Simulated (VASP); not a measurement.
Here is a VASP 6.6.1 calculation.

The input INCAR:

```
PREC     = Accurate       # precision mode
ENCUT    = 500            # plane-wave cutoff, eV
EDIFF    = 1E-6           # SCF threshold, eV
ISMEAR   = 0              # smearing method
SIGMA    = 0.05           # smearing width, eV
LREAL    = False          # projectors in reciprocal space
LASPH    = True           # aspherical terms in the spheres
NELM     = 200            # most SCF steps
ALGO     = Normal         # electronic algorithm
ISIF     = 2              # what is computed and relaxed
LWAVE    = False          # write WAVECAR
LCHARG   = False          # write CHGCAR
ISPIN    = 2              # spin polarisation
MAGMOM   = 0.5 0          # initial moments
LORBIT   = 11             # projections on sites
LMAXMIX  = 6              # l up to which the mixer works
LDAU     = True           # DFT+U
LDAUTYPE = 2            
LDAUL    = 3 -1           # shell
LDAUU    = 5 0            # U, eV
LDAUJ    = 0 0          
LDAUPRINT= 1            
GGA      = PE             # functional
NBANDS   = 18             # bands
GGA_COMPAT= False
```

KPOINTS

```
Automatic mesh
0
Gamma
  4 4 4
```

File POSCAR:

```
CeB
1.0
    0.0000000000      2.8147235963      2.8147235963
    2.8147235963      0.0000000000      2.8147235963
    2.8147235963      2.8147235963      0.0000000000
Ce B
1 1
Direct
    0.5000000000      0.5000000000      0.5000000000
    0.0000000000      0.0000000000      0.0000000000
```

Potentials or basis: VASP PAW PBE potentials, release 64 (Ce, B).

Command:

```console
$ cat potpaw_PBE.64/Ce/POTCAR potpaw_PBE.64/B/POTCAR > POTCAR
$ mpirun -np 1 vasp_std > vasp.out
```

Problem. Predict the pressure.

Solution. -6.9 GPa.

Problem. Estimate the site moments.

Solution. Ce +0.22; B +0.08 μB.

Eigenvalues of the final occupation matrices:
| site | spin | trace | eigenvalues |
| --- | --- | --- | --- |
| site 1 f | 1 | 0.35 | 0.01 0.03 0.03 0.03 0.08 0.08 0.08 |
| site 1 f | 2 | 0.20 | 0.01 0.01 0.01 0.01 0.05 0.05 0.05 |

Caveat: the k points lie up to 0.48 Å⁻¹ apart; the magnetic or orbital state may not be the lowest; spin-orbit coupling is left out, which moves the levels of the heavy elements. The state reached can hang on the start; a lower one may exist.

Time and hardware: the PBE+U single point behind this (2 atoms in its input) needed 2.2 min on one MPI rank of Intel Xeon (Emerald Rapids). The host was shared with other jobs.
